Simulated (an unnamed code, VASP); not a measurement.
# Au in VASP and in the unnamed code

INCAR

```
PREC = Accurate
ENCUT = 400
EDIFF = 1E-6
ISMEAR = 0
SIGMA = 0.1
LREAL = False
LASPH = True
NELM = 120
ALGO = Normal
ISIF = 2
LWAVE = False
LCHARG = True
LDIPOL = True
IDIPOL = 3
DIPOL = 0.5 0.5 0.655
GGA = PE
LELF = True
LVHAR = True
LVACPOTAV = True
NBANDS = 78
GGA_COMPAT = False
NELMDL = -8
```

Contents of KPOINTS:

```
regular mesh
0
Gamma
  7 7 1
```

Contents of POSCAR:

```
Au
1.0
    6.1520446281      0.0000000000      0.0000000000
   -2.7846162569      5.4857602397      0.0000000000
    0.0000000000      0.0000000000     28.0535102763
Au
12
Direct
    0.2788311601      0.2211688399      0.5728788640
    0.7929294862      0.2070705138      0.5777891905
    0.2929294862      0.7070705138      0.5777891905
    0.7788311601      0.7211688399      0.5728788640
    0.1264901761      0.3735098239      0.6559885104
    0.6141623425      0.3858376575      0.6534013886
    0.1141623425      0.8858376575      0.6534013886
    0.6264901761      0.8735098239      0.6559885104
    0.9482271821      0.5517728179      0.7314582818
    0.4482470523      0.5517529477      0.7358212286
    0.9482470523      0.0517529477      0.7358212286
    0.4482271821      0.0517728179      0.7314582818
```

Input for the unnamed code:

```yaml
crystal:
  lattice:
    - [6.1520446281, 0.0, 0.0]
    - [-2.7846162569, 5.4857602397, 0.0]
    - [0.0, 0.0, 28.0535102763]
  atoms:
    - { symbol: Au, position: [0.2788311601, 0.2211688399, 0.572878864] }
    - { symbol: Au, position: [0.7929294862, 0.2070705138, 0.5777891905] }
    - { symbol: Au, position: [0.2929294862, 0.7070705138, 0.5777891905] }
    - { symbol: Au, position: [0.7788311601, 0.7211688399, 0.572878864] }
    - { symbol: Au, position: [0.1264901761, 0.3735098239, 0.6559885104] }
    - { symbol: Au, position: [0.6141623425, 0.3858376575, 0.6534013886] }
    - { symbol: Au, position: [0.1141623425, 0.8858376575, 0.6534013886] }
    - { symbol: Au, position: [0.6264901761, 0.8735098239, 0.6559885104] }
    - { symbol: Au, position: [0.9482271821, 0.5517728179, 0.7314582818] }
    - { symbol: Au, position: [0.4482470523, 0.5517529477, 0.7358212286] }
    - { symbol: Au, position: [0.9482470523, 0.0517529477, 0.7358212286] }
    - { symbol: Au, position: [0.4482271821, 0.0517728179, 0.7314582818] }
basis:
  ecutwfc: 420
kpoints:
  mp_grid: { grid: [7, 7, 1] }
hamiltonian:
  xc: pbe
scf:
  occupations: { method: gaussian, width: 0.1 }
output:
  forces: true
  stress: true
  eigenvalues: true
  write_density: true
  write_potential: true
  elf: true
  volumetric_format: npy
efield:
  axis: 3
  dipole_correction: true
  ramp_width: 0.04
```

Alike in both runs: task single point; functional PBE; k mesh 7 × 7 × 1; occupations gaussian, width 0.1 eV; no spin polarisation.

|  | VASP | unnamed code |
| --- | --- | --- |
| version | VASP 6.6.1 | unnamed code |
| potentials or method | VASP PAW PBE potentials, release 64 (Au) | scalar-relativistic, plane waves, PAW |
| plane-wave cutoff (eV) | 400 | 420 |
| valence electrons in the cell | 132 | 228 |

VASP gave:

```
gap on the k mesh at the Fermi level (eV)  : none
rms of the force components (eV/Å)         : 0.113
work function, face that differs most (eV) : 5.12
```

Q: Which values does the unnamed code return?

A: gap on the k mesh at the Fermi level (eV): none; rms of the force components (eV/Å): 0.114; work function, face that differs most (eV): 5.12.

Atom by atom the forces differ by 0.003 eV/Å (rms over components). A gap of «none» marks a metal or a gap that the smearing closes. VASP's potentials hold 132 valence electrons a cell and the unnamed code's 228, so a difference there can come from the potentials and not from the codes. The unnamed code's warnings: xc potential rough in thin density.

Spin-orbit coupling is off throughout.

Run times:

- unnamed code: 33 s of wall time on 8 threads of an Intel Xeon Platinum 8375C (Ice Lake), started by `dft run input.yaml --threads 8 --pin off --max-ram 20480MiB --backend cpu --events-out ev --progress --plain --runs-dir out`.

Each run was timed once on a shared host, so it is rough. A run may also have computed things that aren't shown. The unnamed code was a development build.
